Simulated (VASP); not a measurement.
Here is a VASP 6.6.1 calculation.

INCAR

```
PREC     = Accurate       # precision mode
ENCUT    = 500            # plane-wave cutoff, eV
EDIFF    = 1E-6           # SCF threshold, eV
ISMEAR   = 0              # smearing method
SIGMA    = 0.1            # smearing width, eV
LREAL    = False          # projectors in reciprocal space
LASPH    = True           # aspherical terms in the spheres
NELM     = 120            # most SCF steps
ALGO     = Normal         # electronic algorithm
ISIF     = 2              # what is computed and relaxed
LWAVE    = False          # write WAVECAR
LCHARG   = False          # write CHGCAR
GGA      = PS             # functional
NBANDS   = 13             # bands
GGA_COMPAT= False
```

KPOINTS

```
Automatic mesh
0
Gamma
  8 8 8
```

Contents of POSCAR:

```
Ru
1.0
   -1.5701468261      1.5701468261      1.5701468261
    1.5701468261     -1.5701468261      1.5701468261
    1.5701468261      1.5701468261     -1.5701468261
Ru
1
Direct
    0.0000000000      0.0000000000      0.0000000000
```

Potentials or basis: VASP PAW PBE potentials, release 64 (Ru_pv).

Run with:

```bash
$ cat potpaw_PBE.64/Ru_pv/POTCAR > POTCAR
$ mpirun -np 1 vasp_std > vasp.out
```

Predict the band gap on the k mesh.

zero (bands 7 and 8 overlap by 2.61 eV).

What does it give for the pressure?

-28.3 GPa.

Caveat: the cell differs from its parent crystal (Zr replaced by Ru, lengths x 0.901, strained); the cell stands under tension; the PAW data sets were made with another functional, which shifts forces and pressure a little.

Cost: the PBEsol single point behind this took 8.3 s (wall time) on one MPI rank of Intel Xeon 8259CL. The host was shared, so the time is rough.
